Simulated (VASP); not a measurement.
A run of VASP 6.6.1:

Contents of INCAR:

```
ALGO     = Normal         # electronic algorithm
EDIFF    = 1E-6           # SCF threshold, eV
ENCUT    = 520            # plane-wave cutoff, eV
GGA      = PE             # functional
ISIF     = 2              # what is computed and relaxed
ISMEAR   = 0              # smearing method
LASPH    = T              # aspherical terms in the spheres
LCHARG   = T              # write CHGCAR
LELF     = T              # ELF
LREAL    = F              # projectors in reciprocal space
LVHAR    = T            
LWAVE    = F              # write WAVECAR
NBANDS   = 11             # bands
NELM     = 100            # most SCF steps
PREC     = Accurate       # precision mode
SIGMA    = 0.05           # smearing width, eV
```

KPOINTS

```
k-points
0
Gamma
  10 10 10
```

File POSCAR:

```
BP
1.0
    0.0056725000      2.2690000000      2.2690000000
    2.2746725000      0.0000000000      2.2746725000
    2.2690000000      2.2690000000      0.0056725000
B P
1 1
Direct
    0.0000000000      0.0000000000      0.0000000000
    0.7500000000      0.7500000000      0.7500000000
```

Potentials or basis: VASP PAW PBE potentials, release 64 (B, P).

Run with:

```sh
$ cat potpaw_PBE.64/B/POTCAR potpaw_PBE.64/P/POTCAR > POTCAR
$ mpirun -np 1 vasp_std > vasp.out
```

Hardware: 1 thread of AMD EPYC 7R13, on a shared host.

Q: How long does it take, and how much memory?

A: Wall time 77 s on 1 thread of AMD EPYC 7R13, on a shared host, peak memory 0.13 GiB. Counts: scf iterations 12, k points 171.
